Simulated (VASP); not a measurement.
Input of a VASP 6.6.1 run:

File INCAR:

```
PREC = Accurate ; ENCUT = 520
EDIFF = 1E-7 ; ISMEAR = 0
SIGMA = 0.05 ; LREAL = Auto
LASPH = True ; NELM = 80
ALGO = Normal ; ISIF = 2
LWAVE = False ; LCHARG = False
GGA = PE ; NBANDS = 120
KPAR = 4
```

The input KPOINTS:

```
Automatic mesh
0
Gamma
  1 1 17
```

POSCAR

```
SiO2
1.0
   19.1000000000      0.0000000000      0.0000000000
    0.0000000000     19.4000000000      0.0000000000
    0.0000000000      0.0000000000      2.5911923229
Si O
12 24
Direct
    0.7728787536      0.5683805446      0.5000000000
    0.7015875841      0.6935344195      1.0000000000
    0.5762882494      0.7668442903      0.5000000000
    0.4305447186      0.7686454782      0.0000000000
    0.3034120034      0.6984748711      0.5000000000
    0.2289388848      0.5751163796      1.0000000000
    0.2271212464      0.4316194554      0.5000000000
    0.2984124159      0.3064655805      0.0000000000
    0.4237117506      0.2331557097      0.5000000000
    0.5694552814      0.2313545218      0.0000000000
    0.6965879966      0.3015251289      0.5000000000
    0.7710611152      0.4248836204      1.0000000000
    0.8193617028      0.5983313260      1.0000000000
    0.7266460357      0.7423476286      0.5000000000
    0.5731973248      0.8214540162      1.0000000000
    0.4001329018      0.8144156699      0.5000000000
    0.2538352911      0.7231521039      1.0000000000
    0.1734715659      0.5720760802      0.5000000000
    0.1806382972      0.4016686740      1.0000000000
    0.2733539643      0.2576523714      0.5000000000
    0.4268026752      0.1785459838      0.0000000000
    0.5998670982      0.1855843301      0.5000000000
    0.7461647089      0.2768478961      1.0000000000
    0.8265284341      0.4279239198      0.5000000000
    0.7393632364      0.5089427276      0.0000000000
    0.7027256301      0.6255599241      0.5000000000
    0.6117973238      0.7085399351      1.0000000000
    0.4909088675      0.7356347938      0.5000000000
    0.3724539752      0.6995875135      1.0000000000
    0.2881598799      0.6100744547      0.5000000000
    0.2606367636      0.4910572724      1.0000000000
    0.2972743699      0.3744400759      0.5000000000
    0.3882026762      0.2914600649      1.0000000000
    0.5090911325      0.2643652062      0.5000000000
    0.6275460248      0.3004124865      0.0000000000
    0.7118401201      0.3899255453      0.5000000000
```

Potentials or basis: VASP PAW PBE potentials, release 64 (Si, O).

Run with:

```sh
$ cat potpaw_PBE.64/Si/POTCAR potpaw_PBE.64/O/POTCAR > POTCAR
$ mpirun -np 4 vasp_std > vasp.out
```

Task: What does it give for the largest force?

Result: 0.057 eV/Å.

Task: What does it give for the band gap on the k mesh?

Result: 5.09 eV (least direct gap 5.33 eV).

Forces on the atoms (eV/Å):
```
Si  -0.029 -0.032  0.000
Si  -0.005 -0.043  0.000
Si   0.017 -0.043  0.000
Si   0.034 -0.023  0.000
Si   0.042 -0.007  0.000
Si   0.045  0.017  0.000
Si   0.029  0.032  0.000
Si   0.005  0.043  0.000
Si  -0.017  0.043  0.000
Si  -0.034  0.023  0.000
Si  -0.042  0.007  0.000
Si  -0.045 -0.017  0.000
O    0.045  0.028  0.000
O    0.026  0.045  0.000
O   -0.002  0.057  0.000
O   -0.030  0.049  0.000
O   -0.048  0.031  0.000
O   -0.055 -0.002  0.000
O   -0.045 -0.028  0.000
O   -0.026 -0.045  0.000
O    0.002 -0.057  0.000
O    0.030 -0.049  0.000
O    0.048 -0.031  0.000
O    0.055  0.002  0.000
O    0.004  0.015  0.000
O   -0.005  0.013  0.000
O   -0.006  0.009  0.000
O   -0.011  0.000  0.000
O   -0.013 -0.008  0.000
O   -0.009 -0.017  0.000
O   -0.004 -0.015  0.000
O    0.005 -0.013  0.000
O    0.006 -0.009  0.000
O    0.011  0.000  0.000
O    0.013  0.008  0.000
O    0.009  0.017  0.000
```

Timing: the PBE single point behind this (36 atoms in its input) took 15 min (wall time) on 4 MPI ranks of Intel Xeon Platinum 8259CL (Skylake/Cascade Lake). The host was shared with other jobs, which can slow a run.
